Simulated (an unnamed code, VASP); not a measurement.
## Two plane-wave programs on H4C2O

```xyz
7
Lattice="14.0000 0.0000 0.0000 0.0000 14.5000 0.0000 0.0000 0.0000 15.0000" Properties=species:S:1:pos:R:3 pbc="T T T"
C     6.2327    7.1536    7.4771
C     7.6637    7.2753    7.7632
O     8.3277    6.2656    8.1020
H     5.8102    8.1746    7.1994
H     5.6723    6.7683    8.3824
H     6.0502    6.4684    6.6176
H     8.1739    8.2344    7.7190
```

Alike in both runs: task relaxation of the atoms; functional PBE; dispersion D3(BJ); k mesh 1 × 1 × 1; occupations gaussian, width 0.005 eV; no spin polarisation.

|  | VASP | unnamed code |
| --- | --- | --- |
| version | VASP 6.6.1 | unnamed code |
| potentials or method | VASP PAW PBE potentials, release 64 (C, O, H) | scalar-relativistic, plane waves, PAW |
| plane-wave cutoff (eV) | 520 | 420 |
| valence electrons in the cell | 18 | 18 |

```csv
,VASP,unnamed code,unnamed code less VASP
"gap on the k mesh at the Fermi level, each at its own relaxed structure (eV)",3.70,3.74,+0.046
```

Noted on VASP's run: the standard files for N, O and F lose accuracy on very short bonds.

Run times:

|  | VASP | unnamed code |
| --- | --- | --- |
| wall time | not given | 23 s |
| run on | 1 core | 4 threads |
| processor | AMD EPYC 7R13 (Zen 3) | Arm Neoverse V1 |
| launch command | `mpirun -np 1 vasp_gam > vasp.out` | `dft run input.yaml --threads 4 --pin off --max-ram 11264MiB --backend cpu --events-out ev --progress --plain --runs-dir out` |

Each time is that of a single run on a shared host, so it is rough. The unnamed code's time covers its whole relaxation, of 7 steps. The unnamed code was a development build.
